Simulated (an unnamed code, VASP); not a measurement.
**Y2Hf3O9: VASP beside the unnamed code**

Contents of INCAR:

```
SYSTEM = Y2Hf3O9
PREC     = Accurate       ! precision mode
ENCUT    = 600            ! plane-wave cutoff, eV
EDIFF    = 1E-6           ! SCF threshold, eV
ISMEAR   = 0              ! smearing method
SIGMA    = 0.1            ! smearing width, eV
LREAL    = .False.        ! projectors in reciprocal space
LASPH    = .True.         ! aspherical terms in the spheres
NELM     = 100            ! most SCF steps
ALGO     = Normal         ! electronic algorithm
ISIF     = 3              ! what is computed and relaxed
LWAVE    = .False.        ! write WAVECAR
LCHARG   = .False.        ! write CHGCAR
GGA      = PS             ! functional
IBRION   = 2              ! ionic algorithm
NSW      = 45             ! ionic steps
EDIFFG   = -0.04          ! ionic threshold
ISYM     = 0
```

The input KPOINTS:

```
regular mesh
0
Gamma
  4 3 3
  0 0 0
```

The input POSCAR:

```
Y2Hf3O9
1.0
   -5.2095041652     -0.0272358049      0.0693710789
   -2.6122018171      5.1055544165      2.6693279015
   -2.5217631013      2.4597195834     -5.0621018375
O Y Hf
9 2 3
Direct
    0.6690002375      0.2819615479      0.8908253661
    0.8176514107      0.7236443523      0.1030361153
    0.4627503026      0.9030493275      0.7193405378
    0.0608539643      0.1001066344      0.3011956311
    0.9948050714      0.8424252043      0.6578728537
    0.5199498306      0.1308324139      0.3369080413
    0.1704292647      0.3501807184      0.8196925342
    0.7026385531      0.5095184975      0.5123448293
    0.3607568795      0.6732088925      0.1391482650
    0.0022430980      0.9921757025      0.0034306706
    0.1827963619      0.4036222657      0.1738052293
    0.6516870588      0.1663582048      0.6004947813
    0.7516833442      0.5968298217      0.8303651578
    0.4164474776      0.8340761674      0.4015576754
```

Input for the unnamed code:

```yaml
crystal:
  lattice:
    - [-5.2095041652, -0.0272358049, 0.0693710789]
    - [-2.6122018171, 5.1055544165, 2.6693279015]
    - [-2.5217631013, 2.4597195834, -5.0621018375]
  atoms:
    - { symbol: O, position: [0.6690002375, 0.2819615479, 0.8908253661] }
    - { symbol: O, position: [0.8176514107, 0.7236443523, 0.1030361153] }
    - { symbol: O, position: [0.4627503026, 0.9030493275, 0.7193405378] }
    - { symbol: O, position: [0.0608539643, 0.1001066344, 0.3011956311] }
    - { symbol: O, position: [0.9948050714, 0.8424252043, 0.6578728537] }
    - { symbol: O, position: [0.5199498306, 0.1308324139, 0.3369080413] }
    - { symbol: O, position: [0.1704292647, 0.3501807184, 0.8196925342] }
    - { symbol: O, position: [0.7026385531, 0.5095184975, 0.5123448293] }
    - { symbol: O, position: [0.3607568795, 0.6732088925, 0.139148265] }
    - { symbol: "Y", position: [0.002243098, 0.9921757025, 0.0034306706] }
    - { symbol: "Y", position: [0.1827963619, 0.4036222657, 0.1738052293] }
    - { symbol: Hf, position: [0.6516870588, 0.1663582048, 0.6004947813] }
    - { symbol: Hf, position: [0.7516833442, 0.5968298217, 0.8303651578] }
    - { symbol: Hf, position: [0.4164474776, 0.8340761674, 0.4015576754] }
  symmetry: { detect: false }
basis:
  ecutwfc: 420
kpoints:
  mp_grid: { grid: [4, 3, 3] }
hamiltonian:
  xc: pbesol
scf:
  occupations: { method: gaussian, width: 0.1 }
  lower_state_search: "off"
output:
  forces: true
  stress: true
  eigenvalues: true
relax:
  adjacent_minimum: "off"
  f_tol: 0.04
  max_steps: 25
  cell: { stress_tol: 0.3 }
```

Alike in both runs: task relaxation of cell and atoms; functional PBEsol; k mesh 4 × 3 × 3; occupations gaussian, width 0.1 eV; no spin polarisation.

|  | VASP | unnamed code |
| --- | --- | --- |
| version | VASP 6.6.1 | unnamed code |
| potentials or method | VASP PAW PBE potentials, release 64 (O, Y_sv, Hf_pv) | scalar-relativistic, plane waves, PAW |
| plane-wave cutoff (eV) | 600 | 420 |
| valence electrons in the cell | 106 | 154 |

```tsv
	VASP	unnamed code	unnamed code less VASP
gap on the k mesh at the Fermi level, each at its own relaxed structure (eV)	4.23	4.22	-0.015
relaxed volume (Å³/atom)	12.02	12.13	+0.108
relaxed length of the cell vector where the two differ most in proportion (Å)	6.147	6.167	+0.0207
```

VASP's potentials were made for PBE, not for PBEsol. VASP's potentials hold 106 valence electrons a cell and the unnamed code's 154, so a difference there can come from the potentials and not from the codes.

Spin-orbit coupling is off throughout.

Run times:

- unnamed code: 14 s of wall time on 4 threads of an Intel Xeon Platinum 8375C (Ice Lake), started by `dft run input.yaml --threads 4 --pin off --max-ram 9216MiB --backend cpu --events-out ev --progress --plain --runs-dir out`.

Each run was timed once on a host shared with other jobs, which can slow it. The unnamed code's time covers its whole relaxation, of 2 steps. The unnamed code was a development build.
